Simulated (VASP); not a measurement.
# CoSi2 (Cm) in VASP: single point with PBEsol

Aim: the single point of CoSi2 with PBEsol.

Everything below comes from runs of VASP 6.6.1. Logs are shortened: lines on timing, memory, paths and dates and some standing lists are left out, and cuts for length are marked.

### 1 The cell of the first run

The structure is monoclinic, space group Cm (No. 8). Conventional cell: a = 5.313 Å, b = 5.313 Å, c = 3.757 Å, α = 90.00°, β = 135.00°, γ = 90.00°. Co (site symmetry m) has 8 Si at 2.09 to 2.52 Å within 2.8 Å. Within 2.8 Å of Si (site symmetry 1) lie 4 Co at 2.09 to 2.52 Å and 5 Si at 2.35 to 2.67 Å.

### 2 Single point, PBEsol (atoms displaced along several vibrational modes)

File INCAR:

```
PREC = Accurate
ENCUT = 520
EDIFF = 1E-6
ISMEAR = 0
SIGMA = 0.15
LREAL = False
LASPH = True
NELM = 80
ALGO = Normal
ISIF = 2
LWAVE = False
LCHARG = True
GGA = PS
LELF = True
LVHAR = True
NBANDS = 16
```

File KPOINTS:

```
regular mesh
0
Gamma
  14 14 14
```

File POSCAR:

```
CoSi2
1.0
    0.0000000000      2.6563531747      2.6563531747
    2.6563531747      0.0000000000      2.6563531747
    2.6563531747      2.6563531747      0.0000000000
Co Si
1 2
Direct
    0.0200930866     -0.0200930866     -0.0200930866
    0.1997431286      0.3002568714      0.2419061967
    0.7580938033      0.7419061967      0.8002568714
```

Potentials or basis: VASP PAW PBE potentials, release 64 (Co, Si).

The run is started by

```console
$ cat potpaw_PBE.64/Co/POTCAR potpaw_PBE.64/Si/POTCAR > POTCAR
$ mpirun -np 1 vasp_std > vasp.out
```

OUTCAR:

```text
PREC = Accurate
   ENCUT = 520
   EDIFF = 1E-6
   ISMEAR = 0
   LREAL = False
   LASPH = True
   NELM = 80
   ISIF = 2
   GGA = PS

 ion  position               nearest neighbor table
   1  0.020  0.980  0.980-   3 2.09   2 2.09   2 2.28   3 2.28   2 2.35   3 2.35   3 2.52   2 2.52

   2  0.200  0.300  0.242-   1 2.09   1 2.28   3 2.35   1 2.35   1 2.52   3 2.67   3 2.67   3 2.67
                             3 2.67   3 2.97
   3  0.758  0.742  0.800-   1 2.09   1 2.28   2 2.35   1 2.35   1 2.52   2 2.67   2 2.67   2 2.67
                             2 2.67   2 2.97

  LATTYP: Found a face centered cubic cell.
 ALAT       =     5.3127063494

  Lattice vectors:

 A1 = (   0.0000000000,   2.6563531747,   2.6563531747)
 A2 = (   2.6563531747,   0.0000000000,   2.6563531747)
 A3 = (   2.6563531747,   2.6563531747,   0.0000000000)

Analysis of symmetry for initial positions (statically):
=====================================================================
 Subroutine PRICEL returns:
 Original cell was already a primitive cell.

 Routine SETGRP: Setting up the symmetry group for a
 face centered cubic supercell.

 Subroutine GETGRP returns: Found  2 space group operations
 (whereof  2 operations were pure point group operations)
 out of a pool of 48 trial point group operations.

The static configuration has the point symmetry C_1h.

Analysis of symmetry for dynamics (positions and initial velocities):
=====================================================================
 Subroutine PRICEL returns:
 Original cell was already a primitive cell.

 Routine SETGRP: Setting up the symmetry group for a
 face centered cubic supercell.

 Subroutine GETGRP returns: Found  2 space group operations
 (whereof  2 operations were pure point group operations)
 out of a pool of 48 trial point group operations.

The dynamic configuration has the point symmetry C_1h.

 Subroutine INISYM returns: Found  2 space group operations
 (whereof  2 operations are pure point group operations),
 and found     1 'primitive' translations

----------------------------------------------------------------------------------------

                                     Primitive cell

  volume of cell :      37.4876

  direct lattice vectors                    reciprocal lattice vectors
     0.000000000  2.656353175  2.656353175    -0.188227983  0.188227983  0.188227983
     2.656353175  0.000000000  2.656353175     0.188227983 -0.188227983  0.188227983
     2.656353175  2.656353175  0.000000000     0.188227983  0.188227983 -0.188227983

  length of vectors
     3.756650686  3.756650686  3.756650686     0.326020430  0.326020430  0.326020430

  position of ions in fractional coordinates (direct lattice)
     0.020093087  0.979906913  0.979906913
     0.199743129  0.300256871  0.241906197
     0.758093803  0.741906197  0.800256871

  ion indices of the primitive-cell ions
   primitive index   ion index
                 1           1
                 2           2
                 3           3

----------------------------------------------------------------------------------------

 KPOINTS: regular mesh

Automatic generation of k-mesh.
 Grid dimensions read from file:
 generate k-points for:   14   14   14

 Generating k-lattice:

  Cartesian coordinates                     Fractional coordinates (reciprocal lattice)
    -0.013444856  0.013444856  0.013444856     0.071428571  0.000000000  0.000000000
     0.013444856 -0.013444856  0.013444856     0.000000000  0.071428571  0.000000000
     0.013444856  0.013444856 -0.013444856     0.000000000  0.000000000  0.071428571

  Length of vectors
     0.023287174  0.023287174  0.023287174

  Shift w.r.t. Gamma in fractional coordinates (k-lattice)
     0.000000000  0.000000000  0.000000000

 Subroutine IBZKPT returns following result:
 ===========================================

 Found    744 irreducible k-points:

 Following reciprocal coordinates:
            Coordinates               Weight
  0.000000  0.000000  0.000000      1.000000
  0.071429  0.000000  0.000000      4.000000
  0.000000  0.071429  0.000000      4.000000
  0.142857  0.000000  0.000000      4.000000
  0.000000  0.142857  0.000000      4.000000
  0.214286  0.000000  0.000000      4.000000
[... 16 lines left out ...]
  0.071429  0.142857  0.000000      4.000000
  0.071429 -0.071429 -0.071429      4.000000
 [... further k-points ...]
   k-points           NKPTS =    744   k-points in BZ     NKDIM =    744   number of bands    NBANDS=     16
   number of dos      NEDOS =    301   number of ions     NIONS =      3
   total plane-waves  NPLWV =  21952
   dimension x,y,z NGX =    28 NGY =   28 NGZ =   28
   dimension x,y,z NGXF=    56 NGYF=   56 NGZF=   56
   ions per type =               1   2
   NGX,Y,Z   is equivalent  to a cutoff of  12.39, 12.39, 12.39 a.u.
   NGXF,Y,Z  is equivalent  to a cutoff of  24.78, 24.78, 24.78 a.u.
 SYSTEM =  unknown system
   PREC   = accura    normal or accurate (medium, high low for compatibility)
   ISTART =      0    job   : 0-new  1-cont  2-samecut
   ICHARG =      2    charge: 1-file 2-atom 10-const
   ISPIN  =      1    spin polarized calculation?
   LNONCOLLINEAR =      F non collinear calculations
   LSORBIT =      F    spin-orbit coupling
   LASPH  =      T    aspherical Exc in radial PAW
   ENCUT  =  520.0 eV  38.22 Ry    6.18 a.u.   6.98  6.98  6.98*2*pi/ulx,y,z
   NELM   =     80;   NELMIN=  2; NELMDL= -5     # of ELM steps
   EDIFF  = 0.1E-05   stopping-criterion for ELM
   LREAL  =      F    real-space projection
   EDIFFG = 0.1E-04   stopping-criterion for IOM
   NSW    =      0    number of steps for IOM
   IBRION =     -1    ionic relax: 0-MD 1-quasi-New 2-CG
   NFREE  =      0    steps in history (QN), initial steepest desc. (CG)
   ISIF   =      2    stress and relaxation
   ISYM   =      2    0-nonsym 1-usesym 2-fastsym
   POTIM  = 0.5000    time-step for ionic-motion
   TEBEG  =    0.0;   TEEND  =   0.0 temperature during run
   PSTRESS=    0.0 pullay stress
   NELECT =      17.0000    total number of electrons
   NUPDOWN=      -1.0000    fix difference up-down
   EMIN   =  10.00;   EMAX   =-10.00  energy-range for DOS
   EFERMI =   0.00;   METHOD = LEGACY
   ISMEAR =     0;   SIGMA  =   0.15  broadening in eV -4-tet -1-fermi 0-gaus
   EFERMI_NEDOS =   21; number of points for ismear=-14 and -15
   IALGO  =     38    algorithm
   IMIX   =      4    mixing-type and parameters
     AMIX     =   0.40;   BMIX     =  1.00
     AMIX_MAG =   1.60;   BMIX_MAG =  1.00
  volume/ion in A,a.u.               =      12.50        84.33
  Fermi-wavevector in a.u.,A,eV,Ry     =   1.257753  2.376808 21.523632  1.581942
  Thomas-Fermi vector in A             =   2.391396
   LORBIT       =      0    0 simple, 1 ext, 2 COOP (PROOUT), +10 PAW based schemes
   GGA     = PS    functional components
   LHFCALC =     F    Hartree Fock is set to
   AEXX    =    0.0000 exact exchange contribution
   IVDW    =     0    specifies the selected vdW correction
   LEPSILON=     F    determine dielectric tensor
   LRPA    =     F    only Hartree local field effects (RPA)
 non-spin polarized calculation
 Gauss-broadening in eV      SIGMA  =   0.15
  energy-cutoff  :      520.00
  volume of cell :       37.49
 maximum number of plane-waves:      1026
   NGX = 13   NGY = 13   NGZ = 13

 number of electron      17.0000003 magnetization

 Free energy of the ion-electron system (eV)
  ---------------------------------------------------
  ext. energy  EPLUGINS =         0.00000000
  ---------------------------------------------------
  free energy    TOTEN  =       -20.34476659 eV

  energy without entropy =      -20.33331626  energy(sigma->0) =      -20.33904142

 E-fermi :  10.3923     XC(G=0): -11.9449

 val. band max:       10.3867048742   @ k =  -0.2857   0.4286  -0.2857
 cond. band min:      10.3931469156   @ k =   0.3571   0.5000   0.2143
 fundamental gap:      0.0064420415
 Fermi energy:        10.3922682428

 k-point     1 :       0.0000    0.0000    0.0000
  band No.  band energies     occupation
      1      -3.0546      2.00000
      2       5.8976      2.00000
      3       5.9495      2.00000
      4       6.3425      2.00000
      5       8.2052      2.00000
      6       8.3705      2.00000
[... 8 lines left out ...]
     15      16.4419      0.00000
     16      17.0571      0.00000

 k-point     2 :       0.0714    0.0000    0.0000
  band No.  band energies     occupation
      1      -2.9781      2.00000
      2       5.8045      2.00000
      3       5.9804      2.00000
      4       6.2488      2.00000
      5       8.1871      2.00000
      6       8.3552      2.00000
[... 8 lines left out ...]
     15      16.3491      0.00000
     16      16.8124      0.00000

 k-point     3 :       0.0000    0.0714    0.0000
  band No.  band energies     occupation
      1      -2.9749      2.00000
      2       5.7580      2.00000
      3       5.9639      2.00000
      4       6.3682      2.00000
      5       8.1706      2.00000
      6       8.3354      2.00000
[... 8 lines left out ...]
     15      16.2707      0.00000
     16      16.8784      0.00000

 k-point     4 :       0.1429    0.0000    0.0000
  band No.  band energies     occupation
      1      -2.7497      2.00000
      2       5.3905      2.00000
      3       6.0509      2.00000
      4       6.1611      2.00000
      5       8.1433      2.00000
      6       8.3276      2.00000
[... 8 lines left out ...]
     15      16.4268      0.00000
     16      16.8568      0.00000
[... 324 lines left out ...]
 k-point    22 :       0.1429    0.0714    0.1429
  band No.  band energies     occupation
      1      -2.7670      2.00000
      2       5.3888      2.00000
      3       6.0395      2.00000
      4       6.3639      2.00000
      5       8.1232      2.00000
      6       8.2473      2.00000
[... 8 lines left out ...]
     15      16.6499      0.00000
     16      17.2963      0.00000

 k-point    23 :       0.0714    0.1429    0.0000
  band No.  band energies     occupation
      1      -2.7638      2.00000
      2       5.4824      2.00000
      3       6.0009      2.00000
      4       6.3605      2.00000
      5       7.9769      2.00000
      6       8.3610      2.00000
[... 8 lines left out ...]
     15      16.5125      0.00000
     16      16.8674      0.00000

 k-point    24 :       0.0714   -0.0714   -0.0714
  band No.  band energies     occupation
      1      -2.7739      2.00000
      2       5.5586      2.00000
      3       5.9484      2.00000
      4       6.1724      2.00000
      5       8.0541      2.00000
      6       8.3865      2.00000
[... 8 lines left out ...]
     15      16.6280      0.00000
     16      16.8129      0.00000

 [... further k-points ...]

------------------------ aborting loop because EDIFF is reached ----------------------------------------

  FORCE on cell =-STRESS in cart. coord.  units (eV):
  Direction    XX          YY          ZZ          XY          YZ          ZX
  --------------------------------------------------------------------------------------
  -------------------------------------------------------------------------------------
  Total        1.1080442      3.1531624      1.8416780      0.0000000      0.0000000      3.1000545
  in kB       47.3565703    134.7626289     78.7112544      0.0000000      0.0000000    132.4928588
  external PRESSURE =      86.9434845 kB  Pullay stress =       0.0000000 kB

 VOLUME and BASIS-vectors are now :
 -----------------------------------------------------------------------------
  energy-cutoff  :      520.00
  volume of cell :       37.49
      direct lattice vectors                 reciprocal lattice vectors
     0.000000000  2.656353175  2.656353175    -0.188227983  0.188227983  0.188227983
     2.656353175  0.000000000  2.656353175     0.188227983 -0.188227983  0.188227983
     2.656353175  2.656353175  0.000000000     0.188227983  0.188227983 -0.188227983

 POSITION                                       TOTAL-FORCE (eV/Angst)
 -----------------------------------------------------------------------------------
      5.20596      2.65635      2.65635         2.974158      0.000000      1.604399
      1.44018      1.17318      1.32818        -1.487079      2.412547     -0.802199
      4.09653      4.13953      3.98453        -1.487079     -2.412547     -0.802199
 -----------------------------------------------------------------------------------
    total drift:                                0.000321      0.000000      0.000078

  FREE ENERGIE OF THE ION-ELECTRON SYSTEM (eV)
  ---------------------------------------------------
  free  energy   TOTEN  =       -20.3447665854 eV

  energy  without entropy=      -20.3333162613  energy(sigma->0) =      -20.33904142
```

Wall time 6.5 min (1 thread of AMD EPYC 7R13 (Zen 3), shared host); peak memory 0.49 GiB.

Results:

```
Free energy            : -20.3448 eV
Pressure               : 8.7 GPa
Largest force          : 3.379 eV/Å
Band gap on the k mesh : zero (an odd number of electrons rules out a gap without spin polarisation)
```

Forces on the atoms (eV/Å):
```
Co   2.974  0.000  1.604
Si  -1.487  2.413 -0.802
Si  -1.487 -2.413 -0.802
```

Caveat: the cell differs from its parent crystal (atoms displaced along several vibrational modes); the stress differs along the axes, from 5 to 13 GPa; the PAW data sets were made with another functional, which shifts forces and pressure a little; the run has no spin polarisation. Spin polarisation is off, so any magnetic state and its effect on volume and gap are missing.
